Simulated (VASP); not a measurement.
**CH4: single point with PBE0**

The system is CH4, in a box.

```
C H
1.0
    12.00000    0.00000    0.00000
     0.00000   12.00000    0.00000
     0.00000    0.00000   12.00000
C H
1 4
Direct
  0.49851 0.49759 0.49601
  0.44309 0.45503 0.43729
  0.55692 0.43732 0.53185
  0.44896 0.53532 0.56273
  0.54507 0.56270 0.45215
```

```
Program             : VASP 6.6.1
Task                : single point
Functional          : PBE0
Potentials or basis : VASP PAW PBE potentials, release 64 (C, H)
Cutoff              : 520 eV
k mesh              : 1 × 1 × 1
Occupations         : gaussian, width 0.01 eV
Spin                : no spin polarisation
```

```
Largest force                   : 0.202 eV/Å
Gap between the frontier levels : 10.67 eV
```

Forces on the atoms (eV/Å):
```
C    0.000  0.000  0.000
H    0.122  0.094  0.130
H   -0.129  0.133 -0.079
H    0.109 -0.083 -0.147
H   -0.103 -0.144  0.097
```

Levels at points of the mesh, in eV from the valence-band top:
```tsv
k point	band 2	band 3	band 4	band 5	band 6	band 7
(0.00, 0.00, 0.00)	0.00	0.00	0.00	10.67	11.60	11.77
```

Wall time 7.1 min on 1 thread of Intel Xeon 8481C, with other jobs on the host, peak memory 1.2 GiB.

Caveat: the PAW data sets were made with another functional, which shifts forces and pressure a little.
